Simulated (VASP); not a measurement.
A run of VASP 6.6.1 is set up as follows.

The input INCAR:

```
PREC = Accurate
ENCUT = 600
EDIFF = 1E-8
ISMEAR = 0
SIGMA = 0.01
LREAL = False
LASPH = True
NELM = 80
ALGO = Normal
ISIF = 3
LWAVE = False
LCHARG = True
GGA = PS
NBANDS = 17
IBRION = 6
NFREE = 2
POTIM = 0.015
NSW = 1
```

File KPOINTS:

```
regular mesh
0
Gamma
  6 6 6
```

POSCAR

```
SnTe
1.0
    0.0000000000      3.6111460000      3.6111460000
    3.6111460000      0.0000000000      3.6111460000
    3.6111460000      3.6111460000      0.0000000000
Sn Te
1 1
Direct
    0.0000000000      0.0000000000      0.0000000000
    0.7500000000      0.7500000000      0.7500000000
```

Potentials or basis: VASP PAW PBE potentials, release 64 (Sn_d, Te).

Run with:

```bash
$ cat potpaw_PBE.64/Sn_d/POTCAR potpaw_PBE.64/Te/POTCAR > POTCAR
$ mpirun -np 1 vasp_std > vasp.out
```

Problem. What does it give for the elastic constants C11, C12, C44?

Solution. 24, 21, -8 GPa.

Problem. What does it give for the Voigt bulk modulus?

Solution. 22 GPa.

Problem. Estimate the highest phonon frequency at Γ, LO-TO splitting left out.

Solution. 100 cm⁻¹.

Clamped-ion elastic tensor (GPa):
```
24 21 21  0  0  0
21 24 21  0  0  0
21 21 24  0  0  0
 0  0  0  0  0  0
 0  0  0  0  0  0
 0  0  0  0  0  0
```

Note on the elastic constants: the cell is under a tension of 1.3 GPa (a pressure of −1.3 GPa), the mean of the first three numbers on the first "in kB" line of OUTCAR. With IBRION = 6, VASP's tables follow a convention in which the nine constants of the upper-left block (C11, C12, …, C33) lack the cell's pressure, while stability, moduli and sound speeds follow from the slopes of stress against strain, which include it. So 1.3 GPa was taken from those nine, and the others, such as C44, are unchanged. That makes C11 24 GPa in place of 25, and the Voigt bulk modulus 22 GPa in place of 23.

Caveat: the cell is under stress, which shifts elastic constants; the elastic tensor has a negative eigenvalue, so either the cell is unstable as it stands or the mesh is too thin; the PAW data sets were made with another functional, which shifts forces and pressure a little.

The PBEsol elastic-constant run behind this (2 atoms in its input) took 14 min on one MPI rank of AMD EPYC 9R14 (Zen 4). The host was shared, so the time is rough.
